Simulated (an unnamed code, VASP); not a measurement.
**One calculation of AlCu, two programs**

File POSCAR:

```
AlCu
1.0
    2.9387429030      0.0000000000      0.0000000000
    0.0000000000      2.9387429030      0.0000000000
    0.0000000000      0.0000000000      2.9387429030
Al Cu
1 1
Direct
    0.0000000000      0.0000000000      0.0000000000
    0.5000000000      0.5000000000      0.5000000000
```

File INCAR.step1:

```
PREC     = Accurate       # precision mode
ENCUT    = 600            # plane-wave cutoff, eV
ISMEAR   = 0              # smearing method
SIGMA    = 0.1            # smearing width, eV
LREAL    = False          # projectors in reciprocal space
LASPH    = True           # aspherical terms in the spheres
NELM     = 60             # most SCF steps
GGA      = PE             # functional
ALGO     = Normal         # electronic algorithm
EDIFF    = 1E-4           # SCF threshold, eV
LWAVE    = True           # write WAVECAR
LCHARG   = False          # write CHGCAR
```

File INCAR.step2:

```
PREC     = Accurate       # precision mode
ENCUT    = 600            # plane-wave cutoff, eV
EDIFF    = 1E-6           # SCF threshold, eV
ISMEAR   = 0              # smearing method
SIGMA    = 0.1            # smearing width, eV
LREAL    = False          # projectors in reciprocal space
LASPH    = True           # aspherical terms in the spheres
NELM     = 60             # most SCF steps
ALGO     = Normal         # electronic algorithm
ISIF     = 3              # what is computed and relaxed
LWAVE    = False          # write WAVECAR
LCHARG   = False          # write CHGCAR
METAGGA  = R2SCAN         # meta-GGA
LMIXTAU  = True         
IBRION   = 2              # ionic algorithm
NSW      = 80             # ionic steps
EDIFFG   = -0.01          # ionic threshold
ISTART   = 1
```

The input KPOINTS:

```
Automatic mesh
0
Gamma
  14 14 14
```

Input for the unnamed code:

```yaml
crystal:
  lattice:
    - [2.938742903, 0.0, 0.0]
    - [0.0, 2.938742903, 0.0]
    - [0.0, 0.0, 2.938742903]
  atoms:
    - { symbol: Al, position: [0.0, 0.0, 0.0] }
    - { symbol: Cu, position: [0.5, 0.5, 0.5] }
basis:
  ecutwfc: 500
kpoints:
  mp_grid: { grid: [14, 14, 14] }
hamiltonian:
  xc: r2scan
scf:
  occupations: { method: gaussian, width: 0.1 }
output:
  forces: true
  stress: true
  eigenvalues: true
relax:
  adjacent_minimum: "off"
  f_tol: 0.01
  max_steps: 60
  cell: { stress_tol: 0.1 }
```

Alike in both runs: task relaxation of cell and atoms; functional r2SCAN; k mesh 14 × 14 × 14; occupations gaussian, width 0.1 eV; no spin polarisation.

```csv
,VASP,unnamed code
version,VASP 6.6.1,unnamed code
potentials or method,"VASP PAW PBE potentials, release 64 (Al, Cu)","scalar-relativistic, plane waves, PAW"
plane-wave cutoff (eV),600,500
valence electrons in the cell,14,22
```

```tsv
	VASP	unnamed code	unnamed code less VASP
gap on the k mesh at the Fermi level, each at its own relaxed structure (eV)	none	none	-
relaxed volume (Å³/atom)	12.94	12.92	-0.017
relaxed length of the cell vector where the two differ most in proportion (Å)	2.958	2.956	-0.0013
```

VASP's potentials were made for PBE, not for r2SCAN. A gap of «none» marks a metal or a gap that the smearing closes. VASP's potentials hold 14 valence electrons a cell and the unnamed code's 22, so a difference there can come from the potentials and not from the codes.

Cost of the runs:

|  | unnamed code | VASP |
| --- | --- | --- |
| wall time | 32 s | not given |
| run on | 1 thread | 1 core |
| processor | not recorded | AMD EPYC 9R45 (Zen 5) |
| launch command | `dft run input.yaml --threads 1 --pin off --max-ram 1331MiB --backend cpu --events-out ev --progress --plain --runs-dir out` | `mpirun -np 1 vasp_std > vasp.out` |

Each time is that of a single run on a shared host, so it is rough. The unnamed code's time covers its whole relaxation, of 4 steps. The unnamed code was a development build. These times show the scale of the cost.
